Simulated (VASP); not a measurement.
Input of a VASP 6.6.1 run:

File INCAR:

```
SYSTEM = Sr2TeSe
PREC = Accurate
ENCUT = 500
EDIFF = 1E-6
ISMEAR = 0
SIGMA = 0.01
LREAL = .False.
LASPH = .True.
NELM = 120
ALGO = Normal
ISIF = 2
LWAVE = .False.
LCHARG = .False.
GGA = PE
NBANDS = 24
GGA_COMPAT = .False.
```

KPOINTS

```
regular mesh
0
Gamma
  4 4 4
  0 0 0
```

POSCAR

```
Sr2TeSe
1.0
    2.2915400534      1.3230212667      7.5121135009
   -2.2915400534      1.3230212667      7.5121135009
    0.0000000000     -2.6460425334      7.5121135009
Se Te Sr
1 1 2
Direct
    1.0000000000      0.0000000000      0.0000000000
    0.5000000000      0.5000000000      0.5000000000
    0.2550423444      0.2550423444      0.2550423444
    0.7449576556      0.7449576556      0.7449576556
```

Potentials or basis: VASP PAW PBE potentials, release 64 (Se, Te, Sr_sv).

Launch:

```bash
$ cat potpaw_PBE.64/Se/POTCAR potpaw_PBE.64/Te/POTCAR potpaw_PBE.64/Sr_sv/POTCAR > POTCAR
$ mpirun -np 1 vasp_std > vasp.out
```

Task: Predict the largest force.

Result: 0.007 eV/Å.

Task: Predict the pressure.

Result: 0.4 GPa.

Task: Estimate the band gap on the k mesh.

Result: 1.78 eV (least direct gap 2.42 eV).

Forces in eV/Å, atoms in the order of the input:
```
Se   0.000  0.000  0.000
Te   0.000  0.000  0.000
Sr   0.000  0.000 -0.007
Sr   0.000  0.000  0.007
```

Caveat: spin-orbit coupling is left out, which moves the levels of the heavy elements. A k mesh can miss the band edges.

Time and hardware: the PBE single point behind this (4 atoms in its input) needed 99 s of wall time on one MPI rank of Intel Xeon 8481C. The host was shared, so the time is rough.
